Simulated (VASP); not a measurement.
# Ga (R-3m) in VASP: single point with PBE

Aim: the single point of Ga with PBE.

Program: VASP 6.6.1. These are calculated values, not measurements. Logs are shortened: lines on timing, memory, paths and dates and some standing lists are left out, and cuts for length are marked.

### 1 The cell of the first run

Symmetry: R-3m, No. 166, trigonal system. Conventional cell: a = 9.043 Å, b = 9.043 Å, c = 16.956 Å, α = 90.00°, β = 90.00°, γ = 120.00°. Ga (site symmetry m) has 12 Ga at 2.57 to 3.36 Å within 3.4 Å. Ga (site symmetry m) has 11 Ga at 2.57 to 3.41 Å within 3.5 Å. Ga (site symmetry m) has 13 Ga at 2.75 to 3.55 Å within 3.6 Å. Within 3.6 Å of Ga (site symmetry 2/m) lie 10 Ga at 2.74 to 2.85 Å. Ga (site symmetry -3m) has 12 Ga at 2.75 to 3.41 Å within 3.6 Å.

### 2 Single point, PBE

File INCAR:

```
SYSTEM = Ga
PREC = Accurate ; ENCUT = 500
EDIFF = 1E-6 ; ISMEAR = 0
SIGMA = 0.1 ; LREAL = .FALSE.
LASPH = .TRUE. ; NELM = 120
ALGO = Normal ; ISIF = 2
LWAVE = .FALSE. ; LCHARG = .FALSE.
GGA = PE ; NBANDS = 160
GGA_COMPAT = .FALSE.
```

File KPOINTS:

```
Automatic mesh
0
G
  3 3 3
  0 0 0
```

File POSCAR:

```
Ga
1.0
    4.5216412773      2.6105708086      5.6518497652
   -4.5216412773      2.6105708086      5.6518497652
    0.0000000000     -5.2211416172      5.6518497652
Ga
22
Direct
    0.6241858800      0.3220168800      0.3220168800
    0.3758141200      0.6779831200      0.6779831200
    0.9787025100      0.2786465400      0.2786465400
    0.6132776500      0.1000577000      0.1000577000
    0.0212974900      0.7213534600      0.7213534600
    0.3867223500      0.8999423000      0.8999423000
    0.3220168800      0.3220168800      0.6241858800
    0.6779831200      0.3758141200      0.6779831200
    0.7213534600      0.0212974900      0.7213534600
    0.1000577000      0.6132776500      0.1000577000
    0.8999423000      0.8999423000      0.3867223500
    0.6779831200      0.6779831200      0.3758141200
    0.0000000000      0.5000000000      0.5000000000
    0.3220168800      0.6241858800      0.3220168800
    0.2786465400      0.9787025100      0.2786465400
    0.7213534600      0.7213534600      0.0212974900
    0.5000000000      0.5000000000      0.0000000000
    0.1000577000      0.1000577000      0.6132776500
    0.8999423000      0.3867223500      0.8999423000
    0.0000000000      0.0000000000      0.0000000000
    0.2786465400      0.2786465400      0.9787025100
    0.5000000000      0.0000000000      0.5000000000
```

Potentials or basis: VASP PAW PBE potentials, release 64 (Ga_d).

On the command line:

```sh
$ cat potpaw_PBE.64/Ga_d/POTCAR > POTCAR
$ mpirun -np 1 vasp_std > vasp.out
```

OUTCAR:

```text
SYSTEM = Ga
   PREC = Accurate
   ENCUT = 500
   EDIFF = 1E-6
   ISMEAR = 0
   LREAL = .FALSE.
   LASPH = .TRUE.
   NELM = 120
   ISIF = 2
   GGA = PE

 ion  position               nearest neighbor table
   1  0.624  0.322  0.322-   3 2.57   7 2.73  14 2.73  22 2.74  17 2.74   4 2.80
   2  0.376  0.678  0.678-   5 2.57  12 2.73   8 2.73  22 2.74  17 2.74   6 2.80
   3  0.979  0.279  0.279-   1 2.57  21 2.71  15 2.71  10 2.81  18 2.81  13 2.82
   4  0.613  0.100  0.100-  20 2.75   1 2.80  15 2.81  21 2.81  22 2.85  17 2.85
   5  0.021  0.721  0.721-   2 2.57  16 2.71   9 2.71  19 2.81  11 2.81  13 2.82
   6  0.387  0.900  0.900-  20 2.75   2 2.80   9 2.81  16 2.81  22 2.85  17 2.85
   7  0.322  0.322  0.624-  21 2.57  14 2.73   1 2.73  13 2.74  22 2.74  18 2.80
   8  0.678  0.376  0.678-   9 2.57  12 2.73   2 2.73  13 2.74  17 2.74  19 2.80
   9  0.721  0.021  0.721-   8 2.57  16 2.71   5 2.71   6 2.81  11 2.81  22 2.82
  10  0.100  0.613  0.100-  20 2.75  14 2.80   3 2.81  21 2.81  13 2.85  17 2.85
  11  0.900  0.900  0.387-  20 2.75  12 2.80   5 2.81   9 2.81  13 2.85  22 2.85
  12  0.678  0.678  0.376-  16 2.57   8 2.73   2 2.73  13 2.74  22 2.74  11 2.80
  13  0.000  0.500  0.500-   8 2.74  14 2.74  12 2.74   7 2.74   3 2.82   5 2.82  10 2.85  19 2.85
                            18 2.85  11 2.85
  14  0.322  0.624  0.322-  15 2.57   7 2.73   1 2.73  13 2.74  17 2.74  10 2.80
  15  0.279  0.979  0.279-  14 2.57  21 2.71   3 2.71   4 2.81  18 2.81  22 2.82
  16  0.721  0.721  0.021-  12 2.57   9 2.71   5 2.71   6 2.81  19 2.81  17 2.82
  17  0.500  0.500  0.000-   1 2.74   2 2.74   8 2.74  14 2.74  16 2.82  21 2.82   6 2.85   4 2.85
                            19 2.85  10 2.85
  18  0.100  0.100  0.613-  20 2.75   7 2.80  15 2.81   3 2.81  13 2.85  22 2.85
  19  0.900  0.387  0.900-  20 2.75   8 2.80   5 2.81  16 2.81  13 2.85  17 2.85
  20  0.000  0.000  0.000-  11 2.75  18 2.75  10 2.75   4 2.75   6 2.75  19 2.75
  21  0.279  0.279  0.979-   7 2.57   3 2.71  15 2.71  10 2.81   4 2.81  17 2.82
  22  0.500  0.000  0.500-   1 2.74   2 2.74   7 2.74  12 2.74   9 2.82  15 2.82   4 2.85   6 2.85
                            11 2.85  18 2.85

  LATTYP: Found a trigonal (rhomboedric) cell.
 ALAT       =     7.6943957239
 COS(alpha) =     0.3093259031

  Lattice vectors:

 A1 = (   4.5216412773,   2.6105708086,   5.6518497652)
 A2 = (  -4.5216412773,   2.6105708086,   5.6518497652)
 A3 = (   0.0000000000,  -5.2211416172,   5.6518497652)

Analysis of symmetry for initial positions (statically):
=====================================================================
 Subroutine PRICEL returns:
 Original cell was already a primitive cell.

 Routine SETGRP: Setting up the symmetry group for a
 trigonal (rhombohedral) supercell.

 Subroutine GETGRP returns: Found 12 space group operations
 (whereof 12 operations were pure point group operations)
 out of a pool of 12 trial point group operations.

The static configuration has the point symmetry D_3d.

Analysis of symmetry for dynamics (positions and initial velocities):
=====================================================================
 Subroutine PRICEL returns:
 Original cell was already a primitive cell.

 Routine SETGRP: Setting up the symmetry group for a
 trigonal (rhombohedral) supercell.

 Subroutine GETGRP returns: Found 12 space group operations
 (whereof 12 operations were pure point group operations)
 out of a pool of 12 trial point group operations.

The dynamic configuration has the point symmetry D_3d.

 Subroutine INISYM returns: Found 12 space group operations
 (whereof 12 operations are pure point group operations),
 and found     1 'primitive' translations

----------------------------------------------------------------------------------------

                                     Primitive cell

  volume of cell :     400.2888

  direct lattice vectors                    reciprocal lattice vectors
     4.521641277  2.610570809  5.651849765     0.110579316  0.063842998  0.058977741
    -4.521641277  2.610570809  5.651849765    -0.110579316  0.063842998  0.058977741
     0.000000000 -5.221141617  5.651849765     0.000000000 -0.127685996  0.058977741

  length of vectors
     7.694395724  7.694395724  7.694395724     0.140648809  0.140648809  0.140648809

  position of ions in fractional coordinates (direct lattice)
     0.624185880  0.322016880  0.322016880
     0.375814120  0.677983120  0.677983120
     0.978702510  0.278646540  0.278646540
     0.613277650  0.100057700  0.100057700
     0.021297490  0.721353460  0.721353460
     0.386722350  0.899942300  0.899942300
[... 14 lines left out ...]
     0.278646540  0.278646540  0.978702510
     0.500000000  0.000000000  0.500000000

  ion indices of the primitive-cell ions
   primitive index   ion index
                 1           1
                 2           2
                 3           3
                 4           4
                 5           5
                 6           6
[... 14 lines left out ...]
                21          21
                22          22

----------------------------------------------------------------------------------------

 KPOINTS: Automatic mesh

Automatic generation of k-mesh.
 Grid dimensions read from file:
 generate k-points for:    3    3    3

 Generating k-lattice:

  Cartesian coordinates                     Fractional coordinates (reciprocal lattice)
     0.036859772  0.021280999  0.019659247     0.333333333  0.000000000  0.000000000
    -0.036859772  0.021280999  0.019659247     0.000000000  0.333333333  0.000000000
     0.000000000 -0.042561999  0.019659247     0.000000000  0.000000000  0.333333333

  Length of vectors
     0.046882936  0.046882936  0.046882936

  Shift w.r.t. Gamma in fractional coordinates (k-lattice)
     0.000000000  0.000000000  0.000000000

 Subroutine IBZKPT returns following result:
 ===========================================

 Found      6 irreducible k-points:

 Following reciprocal coordinates:
            Coordinates               Weight
  0.000000  0.000000  0.000000      1.000000
  0.333333  0.000000 -0.000000      6.000000
  0.333333  0.333333 -0.000000      6.000000
 -0.333333  0.333333  0.000000      6.000000
  0.333333  0.333333  0.333333      2.000000
 -0.333333  0.333333  0.333333      6.000000
   k-points           NKPTS =      6   k-points in BZ     NKDIM =      6   number of bands    NBANDS=    160
   number of dos      NEDOS =    301   number of ions     NIONS =     22
   total plane-waves  NPLWV = 175616
   dimension x,y,z NGX =    56 NGY =   56 NGZ =   56
   dimension x,y,z NGXF=   112 NGYF=  112 NGZF=  112
   ions per type =              22
   NGX,Y,Z   is equivalent  to a cutoff of  12.10, 12.10, 12.10 a.u.
   NGXF,Y,Z  is equivalent  to a cutoff of  24.20, 24.20, 24.20 a.u.
 SYSTEM =  Ga
   PREC   = accura    normal or accurate (medium, high low for compatibility)
   ISTART =      0    job   : 0-new  1-cont  2-samecut
   ICHARG =      2    charge: 1-file 2-atom 10-const
   ISPIN  =      1    spin polarized calculation?
   LNONCOLLINEAR =      F non collinear calculations
   LSORBIT =      F    spin-orbit coupling
   LASPH  =      T    aspherical Exc in radial PAW
   ENCUT  =  500.0 eV  36.75 Ry    6.06 a.u.  14.03 14.03 14.03*2*pi/ulx,y,z
   NELM   =    120;   NELMIN=  2; NELMDL= -5     # of ELM steps
   EDIFF  = 0.1E-05   stopping-criterion for ELM
   LREAL  =      F    real-space projection
   EDIFFG = 0.1E-04   stopping-criterion for IOM
   NSW    =      0    number of steps for IOM
   IBRION =     -1    ionic relax: 0-MD 1-quasi-New 2-CG
   NFREE  =      0    steps in history (QN), initial steepest desc. (CG)
   ISIF   =      2    stress and relaxation
   ISYM   =      2    0-nonsym 1-usesym 2-fastsym
   POTIM  = 0.5000    time-step for ionic-motion
   TEBEG  =    0.0;   TEEND  =   0.0 temperature during run
   PSTRESS=    0.0 pullay stress
   NELECT =     286.0000    total number of electrons
   NUPDOWN=      -1.0000    fix difference up-down
   EMIN   =  10.00;   EMAX   =-10.00  energy-range for DOS
   EFERMI =   0.00;   METHOD = LEGACY
   ISMEAR =     0;   SIGMA  =   0.10  broadening in eV -4-tet -1-fermi 0-gaus
   EFERMI_NEDOS =   21; number of points for ismear=-14 and -15
   IALGO  =     38    algorithm
   IMIX   =      4    mixing-type and parameters
     AMIX     =   0.40;   BMIX     =  1.00
     AMIX_MAG =   1.60;   BMIX_MAG =  1.00
  volume/ion in A,a.u.               =      18.19       122.79
  Fermi-wavevector in a.u.,A,eV,Ry     =   1.463544  2.765697 29.143137  2.141960
  Thomas-Fermi vector in A             =   2.579626
   LORBIT       =      0    0 simple, 1 ext, 2 COOP (PROOUT), +10 PAW based schemes
   GGA     = PE    functional components
   LHFCALC =     F    Hartree Fock is set to
   AEXX    =    0.0000 exact exchange contribution
   IVDW    =     0    specifies the selected vdW correction
   LEPSILON=     F    determine dielectric tensor
   LRPA    =     F    only Hartree local field effects (RPA)
 non-spin polarized calculation
 Gauss-broadening in eV      SIGMA  =   0.10
  energy-cutoff  :      500.00
  volume of cell :      400.29
 maximum number of plane-waves:     10184
   NGX = 29   NGY = 29   NGZ = 29

 number of electron     286.0000217 magnetization

 Free energy of the ion-electron system (eV)
  ---------------------------------------------------
  ext. energy  EPLUGINS =         0.00000000
  ---------------------------------------------------
  free energy    TOTEN  =       -63.02833845 eV

  energy without entropy =      -62.97785719  energy(sigma->0) =      -63.00309782

 E-fermi :   5.7781     XC(G=0): -11.1407

 val. band max:        5.7432998629   @ k =   0.0000   0.0000   0.0000
 cond. band min:       5.8089176040   @ k =   0.3333   0.3333   0.3333
 fundamental gap:      0.0656177412
 Fermi energy:         5.7781210124

 k-point     1 :       0.0000    0.0000    0.0000
  band No.  band energies     occupation
      1      -9.3463      2.00000
      2      -9.3372      2.00000
      3      -9.3372      2.00000
      4      -9.3286      2.00000
      5      -9.3213      2.00000
      6      -9.3085      2.00000
[... 147 lines left out ...]
    154       7.4427      0.00000
    155       7.4427      0.00000

 k-point     2 :       0.3333    0.0000   -0.0000
  band No.  band energies     occupation
      1      -9.3316      2.00000
      2      -9.3286      2.00000
      3      -9.3191      2.00000
      4      -9.3162      2.00000
      5      -9.3099      2.00000
      6      -9.3019      2.00000
[... 147 lines left out ...]
    154       8.1954      0.00000
    155       8.5105      0.00000

 k-point     3 :       0.3333    0.3333   -0.0000
  band No.  band energies     occupation
      1      -9.3275      2.00000
      2      -9.3190      2.00000
      3      -9.3186      2.00000
      4      -9.3168      2.00000
      5      -9.3079      2.00000
      6      -9.2999      2.00000
[... 147 lines left out ...]
    154       8.2958      0.00000
    155       8.9078      0.00000

 k-point     4 :      -0.3333    0.3333    0.0000
  band No.  band energies     occupation
      1      -9.3175      2.00000
      2      -9.3093      2.00000
      3      -9.3086      2.00000
      4      -9.3054      2.00000
      5      -9.3003      2.00000
      6      -9.2955      2.00000
[... 147 lines left out ...]
    154       8.3836      0.00000
    155       8.4945      0.00000

 k-point     5 :       0.3333    0.3333    0.3333
  band No.  band energies     occupation
      1      -9.3420      2.00000
      2      -9.3242      2.00000
      3      -9.3188      2.00000
      4      -9.3188      2.00000
      5      -9.3084      2.00000
      6      -9.3084      2.00000
[... 147 lines left out ...]
    154       9.2942      0.00000
    155       9.5124      0.00000

 k-point     6 :      -0.3333    0.3333    0.3333
  band No.  band energies     occupation
      1      -9.3243      2.00000
      2      -9.3128      2.00000
      3      -9.3099      2.00000
      4      -9.3080      2.00000
      5      -9.3036      2.00000
      6      -9.3019      2.00000
[... 147 lines left out ...]
    154       8.3557      0.00000
    155       8.6004      0.00000
 [bands above 155 left out]

------------------------ aborting loop because EDIFF is reached ----------------------------------------

  FORCE on cell =-STRESS in cart. coord.  units (eV):
  Direction    XX          YY          ZZ          XY          YZ          ZX
  --------------------------------------------------------------------------------------
  -------------------------------------------------------------------------------------
  Total       10.3836244     10.3836244      3.9116239      0.0000000      0.0000000      0.0000000
  in kB       41.5610117     41.5610117     15.6564836      0.0000000      0.0000000      0.0000000
  external PRESSURE =      32.9261690 kB  Pullay stress =       0.0000000 kB

 VOLUME and BASIS-vectors are now :
 -----------------------------------------------------------------------------
  energy-cutoff  :      500.00
  volume of cell :      400.29
      direct lattice vectors                 reciprocal lattice vectors
     4.521641277  2.610570809  5.651849765     0.110579316  0.063842998  0.058977741
    -4.521641277  2.610570809  5.651849765    -0.110579316  0.063842998  0.058977741
     0.000000000 -5.221141617  5.651849765     0.000000000 -0.127685996  0.058977741

 POSITION                                       TOTAL-FORCE (eV/Angst)
 -----------------------------------------------------------------------------------
      1.36630      0.78883      7.16779        -0.073520     -0.042447      0.099026
     -1.36630     -0.78883      9.78776         0.073520      0.042447     -0.099026
      3.16540      1.82755      8.68122         0.021459      0.012389      0.056209
      2.32060      1.33980      4.59718         0.095524      0.055151     -0.120770
     -3.16540     -1.82755      8.27433        -0.021459     -0.012389     -0.056209
     -2.32060     -1.33980     12.35837        -0.095524     -0.055151      0.120770
[... 14 lines left out ...]
      0.00000     -3.65509      8.68122        -0.000000     -0.024779      0.056209
      2.26082     -1.30529      5.65185        -0.000000      0.000000      0.000000
 -----------------------------------------------------------------------------------
    total drift:                                0.000000     -0.000000      0.000000

  FREE ENERGIE OF THE ION-ELECTRON SYSTEM (eV)
  ---------------------------------------------------
  free  energy   TOTEN  =       -63.0283384494 eV

  energy  without entropy=      -62.9778571860  energy(sigma->0) =      -63.00309782
```

It took 14 min on 1 thread of Oxide Virtual Turin-like, shared host; peak memory 0.53 GiB.

Results:

```yaml
Free_energy: -63.0283 eV
Pressure: 3.3 GPa
Largest_force: 0.164 eV/Å
Band_gap_on_the_k_mesh: zero (bands 143 and 144 overlap by 0.68 eV)
```

Forces in eV/Å, atoms in the order of the input:
```
Ga  -0.074 -0.042  0.099
Ga   0.074  0.042 -0.099
Ga   0.021  0.012  0.056
Ga   0.096  0.055 -0.121
Ga  -0.021 -0.012 -0.056
Ga  -0.096 -0.055  0.121
Ga   0.000  0.085  0.099
Ga  -0.074  0.042 -0.099
Ga   0.021 -0.012 -0.056
Ga  -0.096  0.055 -0.121
Ga   0.000  0.110  0.121
Ga   0.000 -0.085 -0.099
Ga   0.000  0.000  0.000
Ga   0.074 -0.042  0.099
Ga  -0.021  0.012  0.056
Ga   0.000  0.025 -0.056
Ga   0.000  0.000  0.000
Ga   0.000 -0.110 -0.121
Ga   0.096 -0.055  0.121
Ga   0.000  0.000  0.000
Ga   0.000 -0.025  0.056
Ga   0.000  0.000  0.000
```

Levels at points of the mesh, in eV from the Fermi level:
| k point | band 139 | band 140 | band 141 | band 142 | band 143 | band 144 | band 145 | band 146 | band 147 | band 148 |
| --- | --- | --- | --- | --- | --- | --- | --- | --- | --- | --- |
| (0.00, 0.00, 0.00) | -0.69 | -0.03 | 0.03 | 0.23 | 0.23 | 0.35 | 0.35 | 0.72 | 0.74 | 0.74 |

Caveat: the cell stands under pressure.

The gap in the log of VASP goes by the Fermi energy; the results here count the filled bands.